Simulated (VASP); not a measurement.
# GaSb (F-43m) in VASP: further runs

GaSb is run at these levels: HSE06, r2SCAN; tasks: single point.

All numbers are computed with VASP 6.6.1; they aren't measurements. Logs are shortened: lines on timing, memory, paths and dates and some standing lists are left out, and cuts for length are marked.

### 1 The cell of the first run

The structure is cubic, space group F-43m (No. 216). Conventional cell: a = 6.132 Å, b = 6.132 Å, c = 6.132 Å, α = 90.00°, β = 90.00°, γ = 90.00°. Ga (site symmetry -43m) has 4 Sb at 2.66 Å within 3.5 Å. Within 3.5 Å of Sb (site symmetry -43m) lie 4 Ga at 2.66 Å.

### 2 Single point, HSE06, non-collinear spin, zero start, spin-orbit coupling

Contents of POSCAR:

```
GaSb
1.0
    0.0000000000      3.0658848228      3.0658848228
    3.0658848228      0.0000000000      3.0658848228
    3.0658848228      3.0658848228      0.0000000000
Ga Sb
1 1
Direct
    0.0000000000      0.0000000000      0.0000000000
    0.2500000000      0.2500000000      0.2500000000
```

Contents of INCAR.step1:

```
PREC = Accurate ; ENCUT = 520
EDIFF = 1E-5 ; ISMEAR = -1
SIGMA = 0.02 ; LREAL = F
LASPH = T ; NELM = 150
ALGO = Normal ; ISIF = 2
LWAVE = T ; LCHARG = F
MAGMOM = 0 0 0 0 0 0 ; LORBIT = 11
LSORBIT = T ; GGA_COMPAT = F
LORBMOM = T ; GGA = PE
NBANDS = 30
```

Contents of INCAR.step2:

```
PREC = Accurate ; ENCUT = 520
EDIFF = 1E-6 ; ISMEAR = -1
SIGMA = 0.02 ; LREAL = F
LASPH = T ; NELM = 150
ALGO = Normal ; ISIF = 2
LWAVE = F ; LCHARG = F
MAGMOM = 0 0 0 0 0 0 ; LORBIT = 11
LSORBIT = T ; GGA_COMPAT = F
LORBMOM = T ; GGA = PE
LHFCALC = T ; HFSCREEN = 0.2079
PRECFOCK = Normal ; ISTART = 1
NBANDS = 30
```

Contents of KPOINTS:

```
Automatic mesh
0
Gamma
  4 4 4
```

Potentials or basis: VASP PAW PBE potentials, release 64 (Ga_d, Sb).

Run with:

```console
$ cat potpaw_PBE.64/Ga_d/POTCAR potpaw_PBE.64/Sb/POTCAR > POTCAR
$ cp INCAR.step1 INCAR
$ mpirun -np 1 vasp_ncl > vasp.out
$ cp INCAR.step2 INCAR
$ mpirun -np 1 vasp_ncl > vasp.out
```

OUTCAR:

```text
PREC = Accurate
   ENCUT = 520
   EDIFF = 1E-6
   ISMEAR = -1
   LREAL = F
   LASPH = T
   NELM = 150
   ISIF = 2
   LORBIT = 11
   LSORBIT = T
   GGA = PE
   LHFCALC = T
   HFSCREEN = 0.2079
   PRECFOCK = Normal
   ISTART = 1

 ion  position               nearest neighbor table
   1  0.000  0.000  0.000-   2 2.66   2 2.66   2 2.66   2 2.66
   2  0.250  0.250  0.250-   1 2.66   1 2.66   1 2.66   1 2.66

  LATTYP: Found a face centered cubic cell.
 ALAT       =     6.1317696456

  Lattice vectors:

 A1 = (   0.0000000000,   3.0658848228,   3.0658848228)
 A2 = (   3.0658848228,   0.0000000000,   3.0658848228)
 A3 = (   3.0658848228,   3.0658848228,   0.0000000000)

Analysis of symmetry for initial positions (statically):
=====================================================================
 Subroutine PRICEL returns:
 Original cell was already a primitive cell.

 Routine SETGRP: Setting up the symmetry group for a
 face centered cubic supercell.

 Subroutine GETGRP returns: Found 24 space group operations
 (whereof 24 operations were pure point group operations)
 out of a pool of 48 trial point group operations.

The static configuration has the point symmetry T_d .

Analysis of symmetry for dynamics (positions and initial velocities):
=====================================================================
 Subroutine PRICEL returns:
 Original cell was already a primitive cell.

 Routine SETGRP: Setting up the symmetry group for a
 face centered cubic supercell.

 Subroutine GETGRP returns: Found 24 space group operations
 (whereof 24 operations were pure point group operations)
 out of a pool of 48 trial point group operations.

The dynamic configuration has the point symmetry T_d .

Analysis of structural, dynamic, and magnetic symmetry:
=====================================================================
 Subroutine PRICEL returns:
 Original cell was already a primitive cell.

 Routine SETGRP: Setting up the symmetry group for a
 face centered cubic supercell.

 Subroutine GETGRP returns: Found 24 space group operations
 (whereof 24 operations were pure point group operations)
 out of a pool of 48 trial point group operations.

The overall configuration has the point symmetry T_d .

 Subroutine INISYM returns: Found 24 space group operations
 (whereof 24 operations are pure point group operations),
 and found     1 'primitive' translations

----------------------------------------------------------------------------------------

                                     Primitive cell

  volume of cell :      57.6365

  direct lattice vectors                    reciprocal lattice vectors
     0.000000000  3.065884823  3.065884823    -0.163085057  0.163085057  0.163085057
     3.065884823  0.000000000  3.065884823     0.163085057 -0.163085057  0.163085057
     3.065884823  3.065884823  0.000000000     0.163085057  0.163085057 -0.163085057

  length of vectors
     4.335815897  4.335815897  4.335815897     0.282471604  0.282471604  0.282471604

  position of ions in fractional coordinates (direct lattice)
     0.000000000  0.000000000  0.000000000
     0.250000000  0.250000000  0.250000000

  ion indices of the primitive-cell ions
   primitive index   ion index
                 1           1
                 2           2

----------------------------------------------------------------------------------------

 KPOINTS: Automatic mesh

Automatic generation of k-mesh.
 Grid dimensions read from file:
 generate k-points for:    4    4    4

 Generating k-lattice:

  Cartesian coordinates                     Fractional coordinates (reciprocal lattice)
    -0.040771264  0.040771264  0.040771264     0.250000000  0.000000000  0.000000000
     0.040771264 -0.040771264  0.040771264     0.000000000  0.250000000  0.000000000
     0.040771264  0.040771264 -0.040771264     0.000000000  0.000000000  0.250000000

  Length of vectors
     0.070617901  0.070617901  0.070617901

  Shift w.r.t. Gamma in fractional coordinates (k-lattice)
     0.000000000  0.000000000  0.000000000

 Subroutine IBZKPT returns following result:
 ===========================================

 Found     10 irreducible k-points:

 Following reciprocal coordinates:
            Coordinates               Weight
  0.000000  0.000000  0.000000      1.000000
  0.250000  0.000000  0.000000      4.000000
 -0.250000  0.000000  0.000000      4.000000
  0.500000  0.000000  0.000000      4.000000
  0.250000  0.250000  0.000000      6.000000
  0.500000  0.250000  0.000000     12.000000
  0.500000 -0.250000  0.000000     12.000000
 -0.250000  0.250000  0.000000     12.000000
  0.500000  0.500000  0.000000      3.000000
 -0.250000  0.500000  0.250000      6.000000
[... 39 lines left out ...]
  volume/ion in A,a.u.               =      28.82       194.48
  Fermi-wavevector in a.u.,A,eV,Ry     =   1.110708  2.098933 16.785125  1.233672
  Thomas-Fermi vector in A             =   2.247263
   LORBIT       =     11    0 simple, 1 ext, 2 COOP (PROOUT), +10 PAW based schemes
   GGA     = PE    functional components
   LHFCALC =     T    Hartree Fock is set to
   PRECFOCK=normal    Normal, Fast or Accurate (Low or Medium for compatibility)
   ENCUT4O =  -1.0   cutoff for four orbital integrals eV
   NKREDX  =     1    reduce k-point grid by
   NKREDY  =     1    reduce k-point grid by
   NKREDZ  =     1    reduce k-point grid by
   AEXX    =    0.2500 exact exchange contribution
   HFSCREEN=    0.2079 screening length (either q_TF or 0.3 A-1)
   HFSCREENC=   0.2079 screening length for correlation (either q_TF or 0.3 A-1)
   ENCUTFOCK=  -1.0 apply spherical cutoff to Coloumb kernel
   IVDW    =     0    specifies the selected vdW correction
   LEPSILON=     F    determine dielectric tensor
   LRPA    =     F    only Hartree local field effects (RPA)
  energy-cutoff  :      520.00
  volume of cell :       57.64
 maximum number of plane-waves:      3144
  NGX = 28; NGY = 28; NGZ = 28

 number of electron      17.9999989 magnetization       0.0000000      0.0000000      0.0000000

 number of electron      17.9999989 magnetization       0.0000000      0.0000000     -0.0000000

 number of electron      17.9999989 magnetization      -0.0000000     -0.0000000     -0.0000000

 Free energy of the ion-electron system (eV)
  ---------------------------------------------------
  ext. energy  EPLUGINS =         0.00000000
  ---------------------------------------------------
  free energy    TOTEN  =        -8.84336244 eV

  energy without entropy =       -8.84336243  energy(sigma->0) =       -8.84336243

 E-fermi :   4.9524     XC(G=0):  -7.5358

 val. band max:        4.6336499814   @ k =   0.0000   0.0000   0.0000
 cond. band min:       5.2572215349   @ k =   0.0000   0.0000   0.0000
 fundamental gap:      0.6235715535
 Fermi energy:         4.9524131370

 k-point     1 :       0.0000    0.0000    0.0000
  band No.  band energies     occupation
      1     -13.5052      1.00000
      2     -13.5052      1.00000
      3     -13.5052      1.00000
      4     -13.5052      1.00000
      5     -13.0668      1.00000
      6     -13.0668      1.00000
[... 319 lines left out ...]
     29      15.5391      0.00000
     30      15.6456      0.00000

------------------------ aborting loop because EDIFF is reached ----------------------------------------

  FORCE on cell =-STRESS in cart. coord.  units (eV):
  Direction    XX          YY          ZZ          XY          YZ          ZX
  --------------------------------------------------------------------------------------
  -------------------------------------------------------------------------------------
  Total       -0.0265274     -0.0265274     -0.0265274      0.0000000      0.0000000      0.0000000
  in kB       -0.7374085     -0.7374085     -0.7374085      0.0000000      0.0000000      0.0000000
  external PRESSURE =      -0.7374085 kB  Pullay stress =       0.0000000 kB

 VOLUME and BASIS-vectors are now :
 -----------------------------------------------------------------------------
  energy-cutoff  :      520.00
  volume of cell :       57.64
      direct lattice vectors                 reciprocal lattice vectors
     0.000000000  3.065884823  3.065884823    -0.163085057  0.163085057  0.163085057
     3.065884823  0.000000000  3.065884823     0.163085057 -0.163085057  0.163085057
     3.065884823  3.065884823  0.000000000     0.163085057  0.163085057 -0.163085057

 POSITION                                       TOTAL-FORCE (eV/Angst)
 -----------------------------------------------------------------------------------
      0.00000      0.00000      0.00000        -0.000000     -0.000000     -0.000000
      1.53294      1.53294      1.53294         0.000000      0.000000      0.000000
 -----------------------------------------------------------------------------------
    total drift:                               -0.000004      0.000001     -0.000002

  FREE ENERGIE OF THE ION-ELECTRON SYSTEM (eV)
  ---------------------------------------------------
  free  energy   TOTEN  =        -8.8433624364 eV

  energy  without entropy=       -8.8433624314  energy(sigma->0) =       -8.84336243

 orbital moment (x)

 # of ion     p       d       tot
 ----------------------------------------
  1         0.000  -0.000  -0.000
  2        -0.000   0.000  -0.000
 ----------------------------------------
           -0.000  -0.000  -0.000

 orbital moment (y)

 # of ion     p       d       tot
 ----------------------------------------
  1         0.000  -0.000  -0.000
  2        -0.000   0.000  -0.000
 ----------------------------------------
           -0.000  -0.000  -0.000

 orbital moment (z)

 # of ion     p       d       tot
 ----------------------------------------
  1         0.000  -0.000   0.000
  2        -0.000   0.000  -0.000
 ----------------------------------------
           -0.000  -0.000  -0.000

 Spin-Orbit-Coupling matrix elements

 Ion:    1  E_soc:     -0.0102895
 l=   1
     0.0000000    -0.0009806    -0.0009806
    -0.0009806     0.0000000    -0.0009806
    -0.0009806    -0.0009806     0.0000000
 l=   2
     0.0000000    -0.0001423     0.0000000    -0.0001423    -0.0005921
    -0.0001423     0.0000000    -0.0004440    -0.0001423    -0.0001480
     0.0000000    -0.0004440     0.0000000    -0.0004440     0.0000000
    -0.0001423    -0.0001423    -0.0004440     0.0000000    -0.0001480
    -0.0005921    -0.0001480     0.0000000    -0.0001480     0.0000000
 l=   3
     0.0000000     0.0000000     0.0000000     0.0000000     0.0000000     0.0000000     0.0000000
     0.0000000     0.0000000     0.0000000     0.0000000     0.0000000     0.0000000     0.0000000
     0.0000000     0.0000000     0.0000000     0.0000000     0.0000000     0.0000000     0.0000000
     0.0000000     0.0000000     0.0000000     0.0000000     0.0000000     0.0000000     0.0000000
     0.0000000     0.0000000     0.0000000     0.0000000     0.0000000     0.0000000     0.0000000
     0.0000000     0.0000000     0.0000000     0.0000000     0.0000000     0.0000000     0.0000000
     0.0000000     0.0000000     0.0000000     0.0000000     0.0000000     0.0000000     0.0000000

 Ion:    2  E_soc:     -0.1145032
 l=   1
     0.0000000    -0.0189185    -0.0189184
    -0.0189185     0.0000000    -0.0189185
    -0.0189184    -0.0189185     0.0000000
 l=   2
     0.0000000    -0.0000761     0.0000000    -0.0000761    -0.0000893
    -0.0000761     0.0000000    -0.0000670    -0.0000761    -0.0000223
     0.0000000    -0.0000670     0.0000000    -0.0000670     0.0000000
    -0.0000761    -0.0000761    -0.0000670     0.0000000    -0.0000223
    -0.0000893    -0.0000223     0.0000000    -0.0000223     0.0000000
 l=   3
     0.0000000     0.0000000     0.0000000     0.0000000     0.0000000     0.0000000     0.0000000
     0.0000000     0.0000000     0.0000000     0.0000000     0.0000000     0.0000000     0.0000000
     0.0000000     0.0000000     0.0000000     0.0000000     0.0000000     0.0000000     0.0000000
     0.0000000     0.0000000     0.0000000     0.0000000     0.0000000     0.0000000     0.0000000
     0.0000000     0.0000000     0.0000000     0.0000000     0.0000000     0.0000000     0.0000000
     0.0000000     0.0000000     0.0000000     0.0000000     0.0000000     0.0000000     0.0000000
     0.0000000     0.0000000     0.0000000     0.0000000     0.0000000     0.0000000     0.0000000

 total charge

# of ion       s       p       d       tot
------------------------------------------
    1        0.845   0.767   9.978  11.590
    2        1.125   1.577   0.028   2.730
--------------------------------------------------
tot          1.969   2.344  10.007  14.320

 magnetization (x)

# of ion       s       p       d       tot
------------------------------------------
    1        0.000  -0.000  -0.000  -0.000
    2        0.000   0.000  -0.000   0.000
--------------------------------------------------
tot          0.000   0.000  -0.000   0.000

 magnetization (y)

# of ion       s       p       d       tot
------------------------------------------
    1       -0.000   0.000   0.000  -0.000
    2        0.000   0.000   0.000   0.000
--------------------------------------------------
tot         -0.000   0.000   0.000  -0.000

 magnetization (z)

# of ion       s       p       d       tot
------------------------------------------
    1       -0.000  -0.000   0.000  -0.000
    2       -0.000   0.000   0.000   0.000
--------------------------------------------------
tot         -0.000  -0.000   0.000  -0.000
```

Run time: 1.6 h. Hardware: 1 thread of Intel Xeon Platinum 8124M at 3.00GHz (Skylake/Cascade Lake), shared host; peak memory 0.47 GiB.

What came out:

* Free energy: -8.8434 eV
* Pressure: -0.1 GPa
* Net moment: 0.00 μB per cell
* Valence electrons inside the program's atomic spheres: Ga 11.59; Sb 2.73

Moments on the atoms (μB; x, y, z):
```
Ga  0.00 0.00 0.00
Sb  0.00 0.00 0.00
```

Caveat: the k points lie up to 0.44 Å⁻¹ apart; the PAW data sets were made with another functional, which shifts forces and pressure a little.

### 3 Single point, r2SCAN (27.95 Å³/atom)

This run uses another cell than the first one, of 27.95 Å³/atom.

Contents of POSCAR:

```
GaSb
1.0
    0.0000000000      3.0349141711      3.0349141711
    3.0349141711      0.0000000000      3.0349141711
    3.0349141711      3.0349141711      0.0000000000
Ga Sb
1 1
Direct
    0.0000000000      0.0000000000      0.0000000000
    0.2500000000      0.2500000000      0.2500000000
```

Contents of INCAR.step1:

```
SYSTEM = GaSb
PREC     = Accurate       ! precision mode
ENCUT    = 550            ! plane-wave cutoff, eV
ISMEAR   = -1             ! smearing method
SIGMA    = 0.02           ! smearing width, eV
LREAL    = .False.        ! projectors in reciprocal space
LASPH    = .True.         ! aspherical terms in the spheres
NELM     = 120            ! most SCF steps
NBANDS   = 21             ! bands
GGA      = PE             ! functional
ALGO     = Normal         ! electronic algorithm
EDIFF    = 1E-5           ! SCF threshold, eV
LWAVE    = .True.         ! write WAVECAR
LCHARG   = .False.        ! write CHGCAR
GGA_COMPAT= .False.
```

Contents of INCAR.step2:

```
SYSTEM = GaSb
PREC     = Accurate       ! precision mode
ENCUT    = 550            ! plane-wave cutoff, eV
EDIFF    = 1E-6           ! SCF threshold, eV
ISMEAR   = -1             ! smearing method
SIGMA    = 0.02           ! smearing width, eV
LREAL    = .False.        ! projectors in reciprocal space
LASPH    = .True.         ! aspherical terms in the spheres
NELM     = 120            ! most SCF steps
ALGO     = Normal         ! electronic algorithm
ISIF     = 2              ! what is computed and relaxed
LWAVE    = .False.        ! write WAVECAR
LCHARG   = .False.        ! write CHGCAR
METAGGA  = R2SCAN         ! meta-GGA
LMIXTAU  = .True.       
NBANDS   = 21             ! bands
ISTART   = 1            
GGA_COMPAT= .False.
```

Contents of KPOINTS:

```
regular mesh
0
Gamma
  6 6 6
  0 0 0
```

Potentials or basis: VASP PAW PBE potentials, release 64 (Ga_d, Sb_d_GW).

Run with:

```console
$ cat potpaw_PBE.64/Ga_d/POTCAR potpaw_PBE.64/Sb_d_GW/POTCAR > POTCAR
$ cp INCAR.step1 INCAR
$ mpirun -np 1 vasp_std > vasp.out
$ cp INCAR.step2 INCAR
$ mpirun -np 1 vasp_std > vasp.out
```

Wall time 2.2 min (1 thread of AMD EPYC 7R13 (Zen 3), shared host); peak memory 0.2 GiB.

It converged, with:

```
Free energy            : -37.6018 eV
Pressure               : 1.8 GPa
Band gap on the k mesh : 0.63 eV
```

Levels at points of the mesh, in eV from the valence-band top:
| k point | band 12 | band 13 | band 14 | band 15 | band 16 | band 17 |
| --- | --- | --- | --- | --- | --- | --- |
| (0.00, 0.00, 0.00) | 0.00 | 0.00 | 0.00 | 0.63 | 2.98 | 2.98 |
| (0.50, 0.00, 0.00) | -6.70 | -1.25 | -1.25 | 0.74 | 4.03 | 4.03 |
| (0.50, 0.50, 0.00) | -7.15 | -2.78 | -2.78 | 1.10 | 1.44 | 9.47 |

Caveat: semilocal functionals underestimate gaps, and a narrow one can read as zero; the PAW data sets were made with another functional, which shifts forces and pressure a little; spin-orbit coupling is left out, which moves the levels of the heavy elements. A k mesh can miss the band edges.
